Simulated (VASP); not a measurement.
Wanted: the native input for a VASP 6.6.1 run.

* Task: single point
* Functional: PBE
* Potentials or basis: VASP PAW PBE potentials, release 64 (In_d, Ta_pv, S)
* Cutoff: 500 eV
* k mesh: 4 × 4 × 4
* Occupations: gaussian, width 0.05 eV
* Spin: no spin polarisation
* Dipole correction: no
* Further INCAR settings: ALGO = Normal; EDIFF = 1e-06; NBANDS = 29

The structure of TaInS3 lies in POSCAR:

```
TaInS3
1.0
    4.8884136298      0.0000000000      0.0000000000
    0.0000000000      4.8884136298      0.0000000000
    0.0000000000      0.0000000000      4.8884136298
In Ta S
1 1 3
Direct
    0.0000000000      0.0000000000      0.0000000000
    0.5000000000      0.5000000000      0.5000000000
    0.5000000000      0.5000000000      0.0000000000
    0.5000000000      0.0000000000      0.5000000000
    0.0000000000      0.5000000000      0.5000000000
```

These files were run (other wordings do the same):

INCAR

```
PREC = Accurate ; ENCUT = 500
EDIFF = 1E-6 ; ISMEAR = 0
SIGMA = 0.05 ; LREAL = F
LASPH = T ; NELM = 120
ALGO = Normal ; ISIF = 2
LWAVE = F ; LCHARG = F
GGA = PE ; NBANDS = 29
GGA_COMPAT = F
```

KPOINTS

```
regular mesh
0
Gamma
  4 4 4
```

Potentials or basis: VASP PAW PBE potentials, release 64 (In_d, Ta_pv, S).

The run is started by

```bash
$ cat potpaw_PBE.64/In_d/POTCAR potpaw_PBE.64/Ta_pv/POTCAR potpaw_PBE.64/S/POTCAR > POTCAR
$ mpirun -np 1 vasp_std > vasp.out
```

Results of the run:

| Quantity | Value |
| --- | --- |
| Pressure | -2.2 GPa |
| Band gap on the k mesh | zero (bands 21 and 22 overlap by 0.32 eV) |

Caveat: spin-orbit coupling is left out, which moves the levels of the heavy elements.

Wall time 30 s on 1 thread of Intel Xeon 8259CL, with other jobs on the host, peak memory 0.22 GiB.
